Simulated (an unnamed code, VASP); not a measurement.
# Br in VASP and in the unnamed code

The input INCAR:

```
ALGO = Normal
EDIFF = 1E-6
ENCUT = 520
GGA = PE
ISIF = 2
ISMEAR = 0
ISPIN = 2
LASPH = True
LCHARG = False
LORBIT = 11
LREAL = False
LWAVE = False
MAGMOM = 1 1 1
NBANDS = 22
NELM = 150
PREC = Accurate
SIGMA = 0.1
```

KPOINTS

```
k-points
0
Gamma
  8 8 8
```

The input POSCAR:

```
Br
1.0
    4.5263769574      0.0000000000      0.0000000000
    0.0000000000      4.9401645919      0.0000000000
    0.0000000000      0.0000000000      4.9401645919
Br
3
Direct
    0.5461393273      0.0000000000      0.0000000000
   -0.0230696636      0.5000000000      0.0000000000
   -0.0230696636      0.0000000000      0.5000000000
```

Input for the unnamed code:

```yaml
crystal:
  lattice:
    - [4.5263769574, 0.0, 0.0]
    - [0.0, 4.9401645919, 0.0]
    - [0.0, 0.0, 4.9401645919]
  atoms:
    - { symbol: Br, position: [0.5461393273, 0.0, 0.0], spin: 1.0 }
    - { symbol: Br, position: [-0.0230696636, 0.5, 0.0], spin: 1.0 }
    - { symbol: Br, position: [-0.0230696636, 0.0, 0.5], spin: 1.0 }
basis:
  ecutwfc: 420
kpoints:
  mp_grid: { grid: [8, 8, 8] }
hamiltonian:
  xc: pbe
scf:
  occupations: { method: gaussian, width: 0.1 }
output:
  forces: true
  stress: true
  eigenvalues: true
  populations: true
magnetization:
  spin_polarized: true
```

Alike in both runs: task single point; functional PBE; k mesh 8 × 8 × 8; occupations gaussian, width 0.1 eV; collinear spin.

|  | VASP | unnamed code |
| --- | --- | --- |
| version | VASP 6.6.1 | unnamed code |
| potentials or method | VASP PAW PBE potentials, release 64 (Br) | scalar-relativistic, plane waves, PAW |
| plane-wave cutoff (eV) | 520 | 420 |
| valence electrons in the cell | 21 | 21 |

The unnamed code gave:

- gap on the k mesh at the Fermi level (eV): none
- pressure (GPa): -1.1
- traceless stress, the component that is largest in VASP (GPa): -0.21
- rms of the force components (eV/Å): 0.077
- net moment per atom (μB): 0.74
- size of the moment on the site where the two differ most (μB): 0.70

Q: Estimate VASP's values.

A: gap on the k mesh at the Fermi level (eV): none; pressure (GPa): -1.0; traceless stress, the component that is largest in VASP (GPa): -0.14; rms of the force components (eV/Å): 0.078; net moment per atom (μB): 0.79; size of the moment on the site where the two differ most (μB): 0.63.

Site moments also hang on the region over which each program counts them. Atom by atom the forces differ by 0.001 eV/Å (rms over components). A gap of «none» marks a metal or a gap that the smearing closes.

Time and hardware:

|  | VASP | unnamed code |
| --- | --- | --- |
| wall time | not given | 74 s |
| run on | 1 core | 1 thread |
| processor | Intel Xeon Platinum 8259CL (Skylake/Cascade Lake) | not recorded |
| launch command | `mpirun -np 1 vasp_std > vasp.out` | `dft run input.yaml --threads 1 --pin off --max-ram 2560MiB --backend cpu --events-out ev --progress --plain --runs-dir out` |

Each run was timed once on a shared host, so it is rough. A time includes anything else that the run computed. The unnamed code was a development build.
